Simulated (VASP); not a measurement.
Input of a VASP 6.6.1 run:

The input INCAR:

```
SYSTEM = C
PREC     = Accurate       ! precision mode
ENCUT    = 520            ! plane-wave cutoff, eV
EDIFF    = 1E-7           ! SCF threshold, eV
ISMEAR   = 0              ! smearing method
SIGMA    = 0.05           ! smearing width, eV
LREAL    = .FALSE.        ! projectors in reciprocal space
LASPH    = .TRUE.         ! aspherical terms in the spheres
NELM     = 60             ! most SCF steps
ALGO     = Normal         ! electronic algorithm
ISIF     = 2              ! what is computed and relaxed
LWAVE    = .FALSE.        ! write WAVECAR
LCHARG   = .FALSE.        ! write CHGCAR
GGA      = PS             ! functional
NBANDS   = 21             ! bands
```

Contents of KPOINTS:

```
Automatic mesh
0
G
  12 12 3
  0 0 0
```

The input POSCAR:

```
C
1.0
    0.0000000000      2.4588631543      0.0000000000
   -2.1294220588      1.2294315772      0.0088643343
   -0.2811437789      1.8441473657     10.8809559843
C
6
Direct
    0.3888692843      0.9722162016      0.1666968199
    0.2777581732      0.1944384238      0.8333634866
   -0.1666862713      0.5833273127      0.5000301532
    0.1666640491     -0.0833328683      0.5000031801
    0.7222196046      0.3055560206      0.1666698468
   -0.3888915065      0.5277782428      0.8333365134
```

Potentials or basis: VASP PAW PBE potentials, release 64 (C).

Launch:

```bash
$ cat potpaw_PBE.64/C/POTCAR > POTCAR
$ mpirun -np 1 vasp_std > vasp.out
```

(1) What does it give for the largest force?

(2) What does it give for the pressure?

## Answers

(1) 0.013 eV/Å.

(2) 0.7 GPa.

Caveat: the cell differs from its parent crystal (the part above a cut slid along it); this functional lacks dispersion, which binds layers or chains, so the pressure and a relaxed spacing across them are unreliable; the PAW data sets were made with another functional, which shifts forces and pressure a little.

The PBEsol single point behind this (6 atoms in its input) took 2.2 min (wall time) on one MPI rank of AMD EPYC 9R45 (Zen 5). The host was shared, so the time is rough.
